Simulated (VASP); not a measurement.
# As in VASP: single point with PBE+D3(BJ)

Aim: the single point of As with PBE+D3(BJ).

Everything below comes from runs of VASP 6.6.1. Logs are shortened: lines on timing, memory, paths and dates and some standing lists are left out, and cuts for length are marked.

**1. The cell of the first run**

The cell holds a slab with vacuum, 2 atoms: a = 3.571 Å, b = 3.571 Å, c = 22.060 Å, α = 90.00°, β = 90.00°, γ = 120.00°.

**2. Single point, PBE+D3(BJ)**

INCAR reads:

```
SYSTEM = As
ALGO = Normal ; DIPOL = 0.5 0.5 0.621
EDIFF = 1E-6 ; ENCUT = 400
GGA = PE ; GGA_COMPAT = .False.
IDIPOL = 3 ; ISIF = 2
ISMEAR = 0 ; IVDW = 12
LASPH = .True. ; LCHARG = .True.
LDIPOL = .True. ; LELF = .True.
LREAL = .False. ; LVACPOTAV = .True.
LVHAR = .True. ; LWAVE = .False.
NBANDS = 12 ; NELM = 120
NELMDL = -8 ; PREC = Accurate
SIGMA = 0.04
```

KPOINTS reads:

```
k-points
0
Gamma
  12 12 1
  0 0 0
```

POSCAR reads:

```
As
1.0
    3.5708954610      0.0000000000      0.0000000000
   -1.7854477305      3.0924861835      0.0000000000
    0.0000000000      0.0000000000     22.0600000000
As
2
Direct
    0.0000000000      0.0000000000      0.5888978816
    0.6666666667      0.3333333333      0.6521948531
```

Potentials or basis: VASP PAW PBE potentials, release 64 (As).

The run is started by

```bash
cat potpaw_PBE.64/As/POTCAR > POTCAR
mpirun -np 1 vasp_std > vasp.out
```

OUTCAR:

```text
SYSTEM = As
   EDIFF = 1E-6
   ENCUT = 400
   GGA = PE
   ISIF = 2
   ISMEAR = 0
   IVDW = 12
   LASPH = .True.
   LREAL = .False.
   NELM = 120
   NELMDL = -8
   PREC = Accurate
 IVDW          = 12

 ion  position               nearest neighbor table
   1  0.000  0.000  0.589-   2 2.49   2 2.49   2 2.49
   2  0.667  0.333  0.652-   1 2.49   1 2.49   1 2.49

  LATTYP: Found a hexagonal cell.
 ALAT       =     3.5708954610
 C/A-ratio  =     6.1777221543

  Lattice vectors:

 A1 = (   3.5708954610,   0.0000000000,   0.0000000000)
 A2 = (  -1.7854477305,   3.0924861835,   0.0000000000)
 A3 = (   0.0000000000,   0.0000000000,  22.0600000000)

Analysis of symmetry for initial positions (statically):
=====================================================================
 Subroutine PRICEL returns:
 Original cell was already a primitive cell.

 Routine SETGRP: Setting up the symmetry group for a
 hexagonal supercell.

 Subroutine GETGRP returns: Found 12 space group operations
 (whereof  6 operations were pure point group operations)
 out of a pool of 24 trial point group operations.

The static configuration has the point symmetry C_3v.
 The point group associated with its full space group is D_3d.

Analysis of symmetry for dynamics (positions and initial velocities):
=====================================================================
 Subroutine PRICEL returns:
 Original cell was already a primitive cell.

 Routine SETGRP: Setting up the symmetry group for a
 hexagonal supercell.

 Subroutine GETGRP returns: Found 12 space group operations
 (whereof  6 operations were pure point group operations)
 out of a pool of 24 trial point group operations.

The dynamic configuration has the point symmetry C_3v.
 The point group associated with its full space group is D_3d.

 Subroutine INISYM returns: Found 12 space group operations
 (whereof  6 operations are pure point group operations),
 and found     1 'primitive' translations

----------------------------------------------------------------------------------------

                                     Primitive cell

  volume of cell :     243.6074

  direct lattice vectors                    reciprocal lattice vectors
     3.570895461  0.000000000  0.000000000     0.280041802  0.161682210  0.000000000
    -1.785447731  3.092486184  0.000000000     0.000000000  0.323364420  0.000000000
     0.000000000  0.000000000 22.060000000     0.000000000  0.000000000  0.045330916

  length of vectors
[... 92 lines left out ...]
   EFERMI_NEDOS =   21; number of points for ismear=-14 and -15
   IALGO  =     38    algorithm
   IMIX   =      4    mixing-type and parameters
     AMIX     =   0.40;   BMIX     =  1.00
     AMIX_MAG =   1.60;   BMIX_MAG =  1.00
  volume/ion in A,a.u.               =     121.80       821.97
  Fermi-wavevector in a.u.,A,eV,Ry     =   0.564735  1.067194  4.339246  0.318926
  Thomas-Fermi vector in A             =   1.602420
   LORBIT       =      0    0 simple, 1 ext, 2 COOP (PROOUT), +10 PAW based schemes
   GGA     = PE    functional components
   LHFCALC =     F    Hartree Fock is set to
   AEXX    =    0.0000 exact exchange contribution
   IVDW    =    12    specifies the selected vdW correction
   LEPSILON=     F    determine dielectric tensor
   LRPA    =     F    only Hartree local field effects (RPA)
 non-spin polarized calculation
 Gauss-broadening in eV      SIGMA  =   0.04
  energy-cutoff  :      400.00
  volume of cell :      243.61
 maximum number of plane-waves:      4454
 NGX is ok and might be reduce to    24

 number of electron      10.0000000 magnetization

 dipolmoment           0.000000      0.000000     -0.000001 electrons x Angstroem

 number of electron       9.9999999 magnetization

 dipolmoment           0.000000      0.000000      0.000005 electrons x Angstroem

 Free energy of the ion-electron system (eV)
  ---------------------------------------------------
  ext. energy  EPLUGINS =         0.00000000
  ---------------------------------------------------
  free energy    TOTEN  =        -9.32794607 eV

  energy without entropy =       -9.32794607  energy(sigma->0) =       -9.32794607

 E-fermi :  -3.3672     XC(G=0):  -2.4029

 val. band max:       -3.5582705404   @ k =   0.0000   0.0000   0.0000
 cond. band min:      -2.0015622009   @ k =   0.3333   0.0000   0.0000
 fundamental gap:      1.5567083395
 Fermi energy:        -3.3671500146

 k-point     1 :       0.0000    0.0000    0.0000
  band No.  band energies     occupation
      1     -17.2416      2.00000
      2     -10.8294      2.00000
      3      -4.2401      2.00000
      4      -3.5583      2.00000
      5      -3.5583      2.00000
      6      -1.5202      0.00000
      7      -0.0351      0.00000
      8      -0.0351      0.00000
      9       1.2125      0.00000
     10       1.4410      0.00000
     11       2.0630      0.00000
     12       2.4934      0.00000
[... 256 lines left out ...]
 k-point    19 :       0.3333    0.3333    0.0000
  band No.  band energies     occupation
      1     -13.5922      2.00000
      2     -13.5922      2.00000
      3      -8.0775      2.00000
      4      -5.6377      2.00000
      5      -5.6377      2.00000
      6      -1.6611      0.00000
      7       0.9919      0.00000
      8       0.9919      0.00000
      9       4.4861      0.00000
     10       5.4173      0.00000
     11       5.4173      0.00000
     12       6.1900      0.00000

------------------------ aborting loop because EDIFF is reached ----------------------------------------

 Edisp (eV)   -0.42397

 E8    (eV) :    -0.1923

  FORCE on cell =-STRESS in cart. coord.  units (eV):
  Direction    XX          YY          ZZ          XY          YZ          ZX
  --------------------------------------------------------------------------------------
  -------------------------------------------------------------------------------------
  Total       0.08429     0.08429     0.15265    -0.00000     0.00000     0.00000
  in kB       0.55439     0.55439     1.00399    -0.00000     0.00000     0.00000
  external pressure =        0.70 kB  Pullay stress =        0.00 kB

 VOLUME and BASIS-vectors are now :
 -----------------------------------------------------------------------------
  energy-cutoff  :      400.00
  volume of cell :      243.61
      direct lattice vectors                 reciprocal lattice vectors
     3.570895461  0.000000000  0.000000000     0.280041802  0.161682210  0.000000000
    -1.785447731  3.092486184  0.000000000     0.000000000  0.323364420  0.000000000
     0.000000000  0.000000000 22.060000000     0.000000000  0.000000000  0.045330916

 POSITION                                       TOTAL-FORCE (eV/Angst)
 -----------------------------------------------------------------------------------
      0.00000      0.00000     12.99109        -0.000000      0.000000     -0.115431
      1.78545      1.03083     14.38742         0.000000     -0.000000      0.115431
 -----------------------------------------------------------------------------------
    total drift:                               -0.000000      0.000000      0.000042

  FREE ENERGIE OF THE ION-ELECTRON SYSTEM (eV)
  ---------------------------------------------------
  free  energy   TOTEN  =        -9.7519125186 eV

  energy  without entropy=       -9.7519125186  energy(sigma->0) =       -9.75191252

 vacuum level on the upper side and lower side of the slab         1.735         1.735
```

OSZICAR:

```text
N       E                     dE             d eps       ncg     rms          rms(c)
DAV:   1     0.563939362003E+02    0.56394E+02   -0.25970E+03   456   0.445E+02
DAV:   2    -0.327893156369E+01   -0.59673E+02   -0.54112E+02   680   0.914E+01
DAV:   3    -0.931622455533E+01   -0.60373E+01   -0.60151E+01   676   0.358E+01
[... 12 lines left out ...]
DAV:  16    -0.932787016726E+01   -0.83645E-04   -0.32772E-06   636   0.776E-03    0.234E-03
DAV:  17    -0.932792563602E+01   -0.55469E-04   -0.99175E-07   592   0.351E-03    0.806E-04
DAV:  18    -0.932793672497E+01   -0.11089E-04   -0.16511E-07   640   0.113E-03    0.422E-04
DAV:  19    -0.932794511285E+01   -0.83879E-05   -0.24359E-07   564   0.140E-03    0.227E-04
DAV:  20    -0.932794607119E+01   -0.95835E-06   -0.13810E-08   456   0.307E-04
   1 F= -.97519125E+01 E0= -.97519125E+01  d E =-.381461E-13
```

stdout:

```text
POSCAR found type information on POSCAR As
 POSCAR found :  1 types and       2 ions
 scaLAPACK will be used
 LDA part: xc-table for (Slater+PW92), standard interpolation
 POSCAR, INCAR and KPOINTS ok, starting setup
 FFT: planning ... GRIDC
 FFT: planning ... GRID_SOFT
 FFT: planning ... GRID
 WAVECAR not read
 entering main loop
 -----------------------------------------------------------------------------
|                                                                             |
|           W    W    AA    RRRRR   N    N  II  N    N   GGGG   !!!           |
|           W    W   A  A   R    R  NN   N  II  NN   N  G    G  !!!           |
|           W    W  A    A  R    R  N N  N  II  N N  N  G       !!!           |
|           W WW W  AAAAAA  RRRRR   N  N N  II  N  N N  G  GGG   !            |
|           WW  WW  A    A  R   R   N   NN  II  N   NN  G    G                |
|           W    W  A    A  R    R  N    N  II  N    N   GGGG   !!!           |
|                                                                             |
|     Did not find any points to average over, which means that no vacuum     |
|     field-free region was found. Please increase the size of  your cell     |
|     in the dimension of the dipole correction to obtain accurate            |
|     workfunction values.                                                    |
|                                                                             |
 -----------------------------------------------------------------------------
```

It took 33 s on 1 thread of Intel Xeon 8481C, shared host; peak memory 0.28 GiB.

Results:

```yaml
Free_energy: -9.7519 eV
Largest_force: 0.115 eV/Å
Band_gap_on_the_k_mesh: 1.56 eV (least direct gap 2.04 eV)
Dispersion_energy_per_atom: -0.212 eV
```

Forces in eV/Å, atoms in the order of the input:
```
As   0.000  0.000 -0.115
As   0.000  0.000  0.115
```

Levels at points of the mesh, in eV from the valence-band top:
```
           k point  band 2  band 3  band 4  band 5  band 6  band 7  band 8  band 9
(0.00, 0.00, 0.00)   -7.27   -0.68    0.00    0.00    2.04    3.52    3.52    4.77
(0.50, 0.00, 0.00)   -9.21   -3.52   -1.94   -1.68    1.94    3.06    4.53    6.20
```
